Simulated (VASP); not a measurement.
# NiO (Fm-3m) in VASP: further runs

Runs on NiO. Level: PBE+U. Tasks: single point.

Program: VASP 6.6.1. These are calculated values, not measurements. Logs are shortened: lines on timing, memory, paths and dates and some standing lists are left out, and cuts for length are marked.

**The experiment to reproduce.**

“Local correlations, non-local screening, multiplets, and band formation in NiO”, 2012, arxiv:1210.6675 quotes, for a bulk crystal of NiO: band gap 4.3 eV.

The results are compared with them further down.

## (1) The cell of the first run

Symmetry: Fm-3m, No. 225, cubic system. Conventional cell: a = 4.199 Å, b = 4.199 Å, c = 4.199 Å, α = 90.00°, β = 90.00°, γ = 90.00°. Within 2.8 Å of Ni (site symmetry m-3m) lie 6 O at 2.10 Å. O (site symmetry m-3m) has 6 Ni at 2.10 Å within 2.8 Å.

## (2) Single point, PBE+U, collinear spin, ferromagnetic start

Input file INCAR:

```
SYSTEM = NiO
PREC = Accurate ; ENCUT = 520
EDIFF = 1E-6 ; ISMEAR = -1
SIGMA = 0.05 ; LREAL = .False.
LASPH = .True. ; NELM = 150
ALGO = Normal ; ISIF = 2
LWAVE = .False. ; LCHARG = .True.
ISPIN = 2 ; MAGMOM = 2 2 0 0
LORBIT = 11 ; LMAXMIX = 4
LDAU = .True. ; LDAUTYPE = 2
LDAUL = 2 -1 ; LDAUU = 6.9 0
LDAUJ = 0 0 ; LDAUPRINT = 1
GGA = PE ; LELF = .True.
LVHAR = .True. ; NBANDS = 28
```

Input file KPOINTS:

```
regular mesh
0
Gamma
  8 8 4
  0 0 0
```

Input file POSCAR:

```
NiO
1.0
    0.0000000000      2.0993200000      2.0993200000
    2.0993200000      0.0000000000      2.0993200000
    4.1986400000      4.1986400000      0.0000000000
Ni O
2 2
Direct
    0.0000000000      0.0000000000      0.0000000000
    0.0000000000      0.0000000000      0.5000000000
    0.5000000000      0.5000000000      0.2500000000
    0.5000000000      0.5000000000      0.7500000000
```

Potentials or basis: VASP PAW PBE potentials, release 64 (Ni, O).

Started as:

```bash
cat potpaw_PBE.64/Ni/POTCAR potpaw_PBE.64/O/POTCAR > POTCAR
mpirun -np 1 vasp_std > vasp.out
```

OUTCAR:

```text
SYSTEM = NiO
   PREC = Accurate
   ENCUT = 520
   EDIFF = 1E-6
   ISMEAR = -1
   LREAL = .False.
   LASPH = .True.
   NELM = 150
   ISIF = 2
   ISPIN = 2
   LORBIT = 11
   GGA = PE

 ion  position               nearest neighbor table
   1  0.000  0.000  0.000-   4 2.10   3 2.10   4 2.10   3 2.10   4 2.10   3 2.10   2 2.97   2 2.97
                             2 2.97   2 2.97   2 2.97   2 2.97
   2  0.000  0.000  0.500-   3 2.10   3 2.10   4 2.10   3 2.10   4 2.10   4 2.10   1 2.97   1 2.97
                             1 2.97   1 2.97   1 2.97   1 2.97
   3  0.500  0.500  0.250-   1 2.10   1 2.10   2 2.10   1 2.10   2 2.10   2 2.10
   4  0.500  0.500  0.750-   2 2.10   1 2.10   2 2.10   1 2.10   2 2.10   1 2.10

  LATTYP: Found a trigonal (rhomboedric) cell.
 ALAT       =     5.1422628068
 COS(alpha) =     0.8333333333

  Lattice vectors:

 A1 = (   4.1986400000,   2.0993200000,  -2.0993200000)
 A2 = (   2.0993200000,   2.0993200000,  -4.1986400000)
 A3 = (   2.0993200000,   4.1986400000,  -2.0993200000)

Analysis of symmetry for initial positions (statically):
=====================================================================
 Subroutine PRICEL returns following result:

  LATTYP: Found a face centered cubic cell.
 ALAT       =     4.1986400000
[... 12 lines left out ...]
 Subroutine GETGRP returns: Found 12 space group operations
 (whereof 12 operations were pure point group operations)
 out of a pool of 12 trial point group operations.

The static configuration has the point symmetry D_3d.

Analysis of symmetry for dynamics (positions and initial velocities):
=====================================================================
 Subroutine PRICEL returns following result:

  LATTYP: Found a face centered cubic cell.
 ALAT       =     4.1986400000
[... 12 lines left out ...]
 Subroutine GETGRP returns: Found 12 space group operations
 (whereof 12 operations were pure point group operations)
 out of a pool of 12 trial point group operations.

The dynamic configuration has the point symmetry D_3d.

Analysis of structural, dynamic, and magnetic symmetry:
=====================================================================
 Subroutine PRICEL returns following result:

  LATTYP: Found a face centered cubic cell.
 ALAT       =     4.1986400000
[... 12 lines left out ...]
 Subroutine GETGRP returns: Found 12 space group operations
 (whereof 12 operations were pure point group operations)
 out of a pool of 12 trial point group operations.

The overall configuration has the point symmetry D_3d.

 Subroutine INISYM returns: Found 12 space group operations
 (whereof 12 operations are pure point group operations),
 and found     2 'primitive' translations

----------------------------------------------------------------------------------------

                                     Primitive cell

  volume of cell :      18.5040

  direct lattice vectors                    reciprocal lattice vectors
     0.000000000  2.099320000  2.099320000    -0.238172361  0.238172361  0.238172361
     2.099320000  0.000000000  2.099320000     0.238172361 -0.238172361  0.238172361
     2.099320000  2.099320000  0.000000000     0.238172361  0.238172361 -0.238172361

  length of vectors
     2.968886816  2.968886816  2.968886816     0.412526629  0.412526629  0.412526629

  position of ions in fractional coordinates (direct lattice)
[... 158 lines left out ...]
  0.0000 -0.0000  0.0000  0.0000  0.1280

 occupancies and eigenvectors

  o =  0.1280  v =  0.0000  0.0000  0.0000  0.0000  0.0000  0.0000  0.0000 -0.0088 -0.0000  1.0000      0.0000  0.0000  0.0000  0.0000  0.0000  0.0000  0.0000  0.0000  0.0000  0.0000
  o =  0.1280  v =  0.0000  0.0000  0.0000  0.0000  0.0000 -0.0000 -0.0000  1.0000 -0.0000  0.0088      0.0000  0.0000  0.0000  0.0000  0.0000  0.0000  0.0000  0.0000  0.0000  0.0000
  o =  0.9843  v =  0.0000  0.0000  0.0000  0.0000  0.0000  0.2117  0.7888  0.0000 -0.5771 -0.0000      0.0000  0.0000  0.0000  0.0000  0.0000  0.0000  0.0000  0.0000  0.0000  0.0000
  o =  0.9843  v =  0.0000  0.0000  0.0000  0.0000  0.0000  0.7886  0.2109  0.0000  0.5776  0.0000      0.0000  0.0000  0.0000  0.0000  0.0000  0.0000  0.0000  0.0000  0.0000  0.0000
  o =  0.9843  v =  0.0000  0.0000  0.0000  0.0000  0.0000 -0.5774  0.5774 -0.0000  0.5774  0.0000      0.0000  0.0000  0.0000  0.0000  0.0000  0.0000  0.0000  0.0000  0.0000  0.0000
  o =  0.9854  v =  0.5774 -0.5774 -0.0000 -0.5774  0.0000  0.0000  0.0000  0.0000  0.0000  0.0000      0.0000  0.0000  0.0000  0.0000  0.0000  0.0000  0.0000  0.0000  0.0000  0.0000
  o =  0.9854  v = -0.7819 -0.1874  0.0000 -0.5945  0.0000  0.0000  0.0000  0.0000  0.0000  0.0000      0.0000  0.0000  0.0000  0.0000  0.0000  0.0000  0.0000  0.0000  0.0000  0.0000
  o =  0.9854  v = -0.2351 -0.7947  0.0000  0.5596 -0.0000  0.0000  0.0000  0.0000  0.0000  0.0000      0.0000  0.0000  0.0000  0.0000  0.0000  0.0000  0.0000  0.0000  0.0000  0.0000
[... 14 lines left out ...]

spin component  2

  0.9843 -0.0000  0.0000 -0.0000  0.0000
 -0.0000  0.9843  0.0000  0.0000 -0.0000
  0.0000  0.0000  0.1280  0.0000  0.0000
 -0.0000  0.0000  0.0000  0.9843  0.0000
  0.0000 -0.0000  0.0000  0.0000  0.1280

 occupancies and eigenvectors

  o =  0.1280  v =  0.0000  0.0000  0.0000  0.0000  0.0000  0.0000  0.0000 -0.0078 -0.0000  1.0000      0.0000  0.0000  0.0000  0.0000  0.0000  0.0000  0.0000  0.0000  0.0000  0.0000
  o =  0.1280  v =  0.0000  0.0000  0.0000  0.0000  0.0000 -0.0000 -0.0000  1.0000 -0.0000  0.0078      0.0000  0.0000  0.0000  0.0000  0.0000  0.0000  0.0000  0.0000  0.0000  0.0000
  o =  0.9843  v =  0.0000  0.0000  0.0000  0.0000  0.0000  0.7033  0.7109  0.0000 -0.0076 -0.0000      0.0000  0.0000  0.0000  0.0000  0.0000  0.0000  0.0000  0.0000  0.0000  0.0000
  o =  0.9843  v =  0.0000  0.0000  0.0000  0.0000  0.0000 -0.4148  0.4017 -0.0000 -0.8165 -0.0000      0.0000  0.0000  0.0000  0.0000  0.0000  0.0000  0.0000  0.0000  0.0000  0.0000
  o =  0.9843  v =  0.0000  0.0000  0.0000  0.0000  0.0000 -0.5774  0.5774  0.0000  0.5774  0.0000      0.0000  0.0000  0.0000  0.0000  0.0000  0.0000  0.0000  0.0000  0.0000  0.0000
  o =  0.9854  v = -0.5774  0.5774 -0.0000  0.5774  0.0000  0.0000  0.0000  0.0000  0.0000  0.0000      0.0000  0.0000  0.0000  0.0000  0.0000  0.0000  0.0000  0.0000  0.0000  0.0000
  o =  0.9854  v = -0.0481 -0.7299  0.0000  0.6818 -0.0000  0.0000  0.0000  0.0000  0.0000  0.0000      0.0000  0.0000  0.0000  0.0000  0.0000  0.0000  0.0000  0.0000  0.0000  0.0000
  o =  0.9854  v = -0.8151 -0.3659  0.0000 -0.4492  0.0000  0.0000  0.0000  0.0000  0.0000  0.0000      0.0000  0.0000  0.0000  0.0000  0.0000  0.0000  0.0000  0.0000  0.0000  0.0000
  o =  1.0397  v = -0.0000 -0.0000 -1.0000 -0.0000 -0.0000  0.0000  0.0000  0.0000  0.0000  0.0000      0.0000  0.0000  0.0000  0.0000  0.0000  0.0000  0.0000  0.0000  0.0000  0.0000
  o =  1.0397  v =  0.0000 -0.0000 -0.0000  0.0000  1.0000  0.0000  0.0000  0.0000  0.0000  0.0000      0.0000  0.0000  0.0000  0.0000  0.0000  0.0000  0.0000  0.0000  0.0000  0.0000

 number of electron      32.0000021 magnetization       4.0000012

 Free energy of the ion-electron system (eV)
  ---------------------------------------------------
  ext. energy  EPLUGINS =         0.00000000
  ---------------------------------------------------
  free energy    TOTEN  =       -20.15796123 eV

  energy without entropy =      -20.15796123  energy(sigma->0) =      -20.15796123

 E-fermi :   7.6233     XC(G=0): -12.5515

 val. band max:        6.4836297921   @ k =   0.5000   0.0000   0.0000
 cond. band min:       9.2454367683   @ k =   0.0000   0.0000   0.0000
 fundamental gap:      2.7618069763
 Fermi energy:         7.6233475478

 spin component 1

 k-point     1 :       0.0000    0.0000    0.0000
  band No.  band energies     occupation
      1     -12.1089      1.00000
      2     -10.7004      1.00000
      3      -1.1153      1.00000
      4      -1.0488      1.00000
      5      -1.0488      1.00000
      6       0.0220      1.00000
[... 1481 lines left out ...]
     27      24.7431      0.00000
     28      27.0575      0.00000

 [... further k-points ...]

------------------------ aborting loop because EDIFF is reached ----------------------------------------

  FORCE on cell =-STRESS in cart. coord.  units (eV):
  Direction    XX          YY          ZZ          XY          YZ          ZX
  --------------------------------------------------------------------------------------
  -------------------------------------------------------------------------------------
  Total       -0.2231553     -0.2231553     -0.2231553     -0.0000380      0.0000380      0.0000380
  in kB       -9.6609933     -9.6609933     -9.6609933     -0.0016460      0.0016460      0.0016460
  external PRESSURE =      -9.6609933 kB  Pullay stress =       0.0000000 kB

 VOLUME and BASIS-vectors are now :
 -----------------------------------------------------------------------------
  energy-cutoff  :      520.00
  volume of cell :       37.01
      direct lattice vectors                 reciprocal lattice vectors
     0.000000000  2.099320000  2.099320000    -0.238172361  0.238172361  0.238172361
     2.099320000  0.000000000  2.099320000     0.238172361 -0.238172361  0.238172361
     4.198640000  4.198640000  0.000000000     0.119086180  0.119086180 -0.119086180

 POSITION                                       TOTAL-FORCE (eV/Angst)
 -----------------------------------------------------------------------------------
      0.00000      0.00000      0.00000        -0.000000      0.000000     -0.000000
      2.09932      2.09932      0.00000         0.000000      0.000000      0.000000
      2.09932      2.09932      2.09932        -0.000000     -0.000000     -0.000000
      4.19864      4.19864      2.09932         0.000000      0.000000      0.000000
 -----------------------------------------------------------------------------------
    total drift:                                0.000000     -0.000000     -0.000000

  FREE ENERGIE OF THE ION-ELECTRON SYSTEM (eV)
  ---------------------------------------------------
  free  energy   TOTEN  =       -20.1579612268 eV

  energy  without entropy=      -20.1579612268  energy(sigma->0) =      -20.15796123

 total charge

# of ion       s       p       d       tot
------------------------------------------
    1        0.340   0.415   8.217   8.972
    2        0.340   0.415   8.217   8.972
    3        1.547   3.479   0.000   5.026
    4        1.547   3.479   0.000   5.026
--------------------------------------------------
tot          3.774   7.788  16.433  27.995

 magnetization (x)

# of ion       s       p       d       tot
------------------------------------------
    1        0.012   0.013   1.823   1.847
    2        0.012   0.013   1.823   1.847
    3        0.016   0.137   0.000   0.152
    4        0.016   0.137   0.000   0.152
--------------------------------------------------
tot          0.054   0.299   3.646   3.999
```

Run time: 93 s. Hardware: 1 thread of Intel Xeon Platinum 8488C (Sapphire Rapids), shared host; peak memory 0.22 GiB.

Results:

```yaml
Free_energy: -20.1580 eV
Pressure: -1.0 GPa
Band_gap_on_the_k_mesh: 2.76 eV
Net_moment: 4.00 μB per cell
Site_moments: Ni +1.85; O +0.15 μB
Valence_electrons_inside_the_program's_atomic_spheres: Ni 8.97; O 5.03
```

Levels at points of the mesh, in eV from the valence-band top:
Spin up:
| k point | band 15 | band 16 | band 17 | band 18 | band 19 | band 20 | band 21 | band 22 |
| --- | --- | --- | --- | --- | --- | --- | --- | --- |
| (0.00, 0.00, 0.00) | -1.22 | -1.22 | 0.00 | 0.00 | 2.76 | 6.83 | 11.12 | 15.01 |
| (0.50, 0.00, 0.00) | -2.58 | -2.58 | 0.00 | 0.00 | 6.83 | 7.05 | 11.12 | 11.36 |
| (0.00, 0.00, 0.50) | -0.56 | -0.56 | -0.56 | -0.56 | 5.54 | 5.54 | 12.65 | 12.65 |
| (0.50, 0.00, 0.50) | -1.83 | -1.83 | -1.18 | -1.18 | 8.54 | 8.54 | 10.67 | 10.67 |
Spin down:
| k point | band 10 | band 11 | band 12 | band 13 | band 14 | band 15 | band 16 | band 17 | band 18 | band 19 |
| --- | --- | --- | --- | --- | --- | --- | --- | --- | --- | --- |
| (0.00, 0.00, 0.00) | -1.87 | -1.87 | -0.91 | -0.91 | -0.91 | 2.92 | 2.92 | 3.10 | 5.16 | 5.16 |
| (0.50, 0.00, 0.00) | -2.39 | -2.28 | -2.28 | -1.87 | -1.87 | 3.37 | 3.78 | 5.16 | 5.16 | 7.00 |
| (0.00, 0.00, 0.50) | -2.42 | -1.54 | -1.54 | -1.54 | -1.54 | 4.10 | 4.10 | 4.10 | 4.10 | 5.86 |
| (0.50, 0.00, 0.50) | -2.78 | -2.36 | -2.36 | -2.02 | -2.02 | 4.18 | 4.18 | 4.19 | 4.19 | 9.07 |

Eigenvalues of the final occupation matrices:
| site | spin | trace | eigenvalues |
| --- | --- | --- | --- |
| site 1 d | 1 | 5.04 | 0.99 0.99 0.99 1.04 1.04 |
| site 1 d | 2 | 3.21 | 0.13 0.13 0.98 0.98 0.98 |
| site 2 d | 1 | 5.04 | 0.99 0.99 0.99 1.04 1.04 |
| site 2 d | 2 | 3.21 | 0.13 0.13 0.98 0.98 0.98 |

The state reached can hang on the start; a lower one may exist.

## (3) Single point, PBE+U, collinear spin

Input file INCAR:

```
SYSTEM = NiO
  PREC = Accurate
  ENCUT = 520
  EDIFF = 1E-6
  ISMEAR = -1
  SIGMA = 0.05
  LREAL = .FALSE.
  LASPH = .TRUE.
  NELM = 150
  ALGO = Normal
  ISIF = 2
  LWAVE = .FALSE.
  LCHARG = .FALSE.
  ISPIN = 2
  MAGMOM = 2 0 0 0
  LORBIT = 11
  LMAXMIX = 4
  LDAU = .TRUE.
  LDAUTYPE = 2
  LDAUL = 2 -1
  LDAUU = 6.9 0
  LDAUJ = 0 0
  LDAUPRINT = 1
  GGA = PE
  NBANDS = 28
```

Input file KPOINTS:

```
Automatic mesh
0
G
  8 8 4
  0 0 0
```

POSCAR is that of step 2.

Potentials or basis: VASP PAW PBE potentials, release 64 (Ni, O).

Started as:

```bash
cat potpaw_PBE.64/Ni/POTCAR potpaw_PBE.64/O/POTCAR > POTCAR
mpirun -np 1 vasp_std > vasp.out
```

Wall time 2.7 min (1 thread of Intel Xeon Platinum 8488C (Sapphire Rapids), shared host); peak memory 0.21 GiB.

Results (log left out):

| Property | Result |
| --- | --- |
| Free energy | -17.1675 eV |
| Pressure | -6.3 GPa |
| Net moment | 1.89 μB per cell |
| Site moments | Ni +1.77, +0.07; O +0.03 μB |
| Valence electrons inside the program's atomic spheres | Ni 8.98, 9.19; O 4.96 |

Levels at points of the mesh, in eV from the Fermi level:
Spin up:
| k point | band 13 | band 14 | band 15 | band 16 | band 17 | band 18 | band 19 | band 20 | band 21 | band 22 |
| --- | --- | --- | --- | --- | --- | --- | --- | --- | --- | --- |
| (0.00, 0.00, 0.00) | -3.07 | -2.67 | -2.64 | -2.64 | 0.35 | 0.35 | 1.74 | 5.83 | 9.99 | 14.15 |
| (0.50, 0.00, 0.00) | -3.87 | -3.07 | -2.97 | -2.81 | 0.44 | 0.53 | 5.82 | 6.28 | 10.01 | 10.66 |
| (0.00, 0.00, 0.50) | -3.37 | -2.97 | -1.93 | -1.93 | 0.08 | 0.08 | 4.28 | 4.59 | 11.64 | 11.83 |
| (0.50, 0.00, 0.50) | -3.10 | -3.07 | -2.73 | -2.48 | -0.13 | -0.06 | 7.40 | 7.71 | 9.58 | 9.89 |
Spin down:
```tsv
k point	band 12	band 13	band 14	band 15	band 16	band 17	band 18	band 19
(0.00, 0.00, 0.00)	-2.58	-2.58	-2.57	-0.44	-0.44	1.90	2.95	2.95
(0.50, 0.00, 0.00)	-3.28	-2.98	-2.76	-0.14	0.24	3.04	3.11	5.91
(0.00, 0.00, 0.50)	-3.16	-3.16	-2.91	0.29	0.29	2.55	2.56	4.48
(0.50, 0.00, 0.50)	-3.47	-2.98	-2.70	0.12	0.16	2.66	2.67	7.80
```

Eigenvalues of the final occupation matrices:
```csv
site,spin,trace,eigenvalues
site 1 d,1,5.00,0.99 0.99 0.99 1.02 1.02
site 1 d,2,3.25,0.15 0.15 0.98 0.98 0.98
site 2 d,1,4.30,0.68 0.68 0.98 0.98 0.98
site 2 d,2,4.24,0.65 0.65 0.98 0.98 0.98
```

Caveat: the cell stands under tension.

## (4) Single point, PBE+U, collinear spin, antiferromagnetic start

Input file INCAR:

```
SYSTEM = NiO
PREC = Accurate
ENCUT = 520
EDIFF = 1E-6
ISMEAR = -1
SIGMA = 0.05
LREAL = .False.
LASPH = .True.
NELM = 150
ALGO = Normal
ISIF = 2
LWAVE = .False.
LCHARG = .False.
ISPIN = 2
MAGMOM = 2 -2 0 0
LORBIT = 11
LMAXMIX = 4
LDAU = .True.
LDAUTYPE = 2
LDAUL = 2 -1
LDAUU = 6.9 0
LDAUJ = 0 0
LDAUPRINT = 1
GGA = PE
NBANDS = 28
ISYM = 0
```

Input file KPOINTS:

```
Automatic mesh
0
Gamma
  8 8 4
  0 0 0
```

POSCAR is that of step 3.

Started as:

```bash
cat potpaw_PBE.64/Ni/POTCAR potpaw_PBE.64/O/POTCAR > POTCAR
mpirun -np 1 vasp_std > vasp.out
```

It took 5.4 min on 1 thread of Intel Xeon Platinum 8488C (Sapphire Rapids), shared host; peak memory 0.33 GiB.

It converged, with:

- Free energy: -20.2786 eV
- Pressure: -2.5 GPa
- Band gap on the k mesh: 3.37 eV
- Net moment: 0.00 μB per cell
- Site moments: Ni +1.78, -1.78; O +0.00 μB
- Valence electrons inside the program's atomic spheres: Ni 8.98; O 5.02

Stress tensor (GPa, compression positive):
```
-2.52 -0.06  0.06
-0.06 -2.52  0.06
 0.06  0.06 -2.53
```

Levels at points of the mesh, in eV from the valence-band top:
Spin up:
```csv
k point,band 12,band 13,band 14,band 15,band 16,band 17,band 18,band 19,band 20,band 21
"(0.00, 0.00, 0.00)",-0.70,-0.70,-0.67,-0.67,-0.67,3.37,4.58,4.58,7.36,11.76
"(0.50, 0.00, 0.00)",-2.21,-2.03,-2.03,-0.63,-0.53,4.77,4.92,7.36,7.84,11.76
"(0.00, 0.50, 0.00)",-2.21,-2.03,-2.03,-0.63,-0.53,4.77,4.92,7.36,7.84,11.76
"(0.50, 0.50, 0.00)",-2.21,-2.03,-2.03,-0.63,-0.53,4.77,4.92,7.36,7.84,11.76
"(0.00, 0.00, 0.50)",-2.04,-1.26,-1.26,0.00,0.00,4.46,4.46,6.07,6.19,13.18
"(0.50, 0.00, 0.50)",-2.37,-1.99,-1.72,-1.28,-0.61,4.55,4.56,9.09,9.39,11.21
"(0.00, 0.50, 0.50)",-2.37,-1.99,-1.72,-1.28,-0.61,4.55,4.56,9.09,9.39,11.21
"(0.50, 0.50, 0.50)",-2.37,-1.99,-1.72,-1.28,-0.61,4.55,4.56,9.09,9.39,11.21
```
Spin down:
```
           k point  band 12  band 13  band 14  band 15  band 16  band 17  band 18  band 19  band 20  band 21
(0.00, 0.00, 0.00)    -0.70    -0.70    -0.67    -0.67    -0.67     3.37     4.58     4.58     7.36    11.76
(0.50, 0.00, 0.00)    -2.21    -2.03    -2.03    -0.63    -0.53     4.77     4.92     7.36     7.84    11.76
(0.00, 0.50, 0.00)    -2.21    -2.03    -2.03    -0.63    -0.53     4.77     4.92     7.36     7.84    11.76
(0.50, 0.50, 0.00)    -2.21    -2.03    -2.03    -0.63    -0.53     4.77     4.92     7.36     7.84    11.76
(0.00, 0.00, 0.50)    -2.04    -1.26    -1.26     0.00     0.00     4.46     4.46     6.07     6.19    13.18
(0.50, 0.00, 0.50)    -2.37    -1.99    -1.72    -1.28    -0.61     4.55     4.56     9.09     9.39    11.21
(0.00, 0.50, 0.50)    -2.37    -1.99    -1.72    -1.28    -0.61     4.55     4.56     9.09     9.39    11.21
(0.50, 0.50, 0.50)    -2.37    -1.99    -1.72    -1.28    -0.61     4.55     4.56     9.09     9.39    11.21
```

Eigenvalues of the final occupation matrices:
```
    site  spin  trace               eigenvalues
site 1 d     1   5.02  0.99 0.99 0.99 1.03 1.03
site 1 d     2   3.24  0.14 0.14 0.98 0.98 0.98
site 2 d     1   3.24  0.14 0.14 0.98 0.98 0.98
site 2 d     2   5.02  0.99 0.99 0.99 1.03 1.03
```

A k mesh can miss the band edges. The state reached can hang on the start; a lower one may exist.

## (5) The runs side by side

| spin | gap on the mesh (eV) | pressure (GPa) | moment (μB) |
| --- | --- | --- | --- |
| collinear, ferromagnetic start | 2.76 | -1.0 | 4.00 |
| collinear | none | -6.3 | 1.89 |
| collinear, antiferromagnetic start | 3.37 | -2.5 | 0.00 |

Alike in all rows: task single point; level PBE+U; potentials or basis VASP PAW PBE potentials, release 64 (Ni, O); Ni d U = 6.9 eV; cell as given; k mesh 8 × 8 × 4; cutoff (eV) 520; smearing fermi-dirac 0.05 eV.

Caveats: the cell stands under tension (at least some runs).

Absolute energies hang on the potentials; compare differences alone.

## (6) Against experiment

Step 2. A measured gap of NiO is 4.3 eV (quoted in “Local correlations, non-local screening, multiplets, and band formation in NiO”, 2012, arxiv:1210.6675); the calculated 2.76 eV misses it by -1.54 eV. The value is that of PBE+U on a finite k mesh, which can miss the band edges, without temperature or zero-point motion. The run's magnetic order (collinear spin, ferromagnetic start) needn't be the measured crystal's.
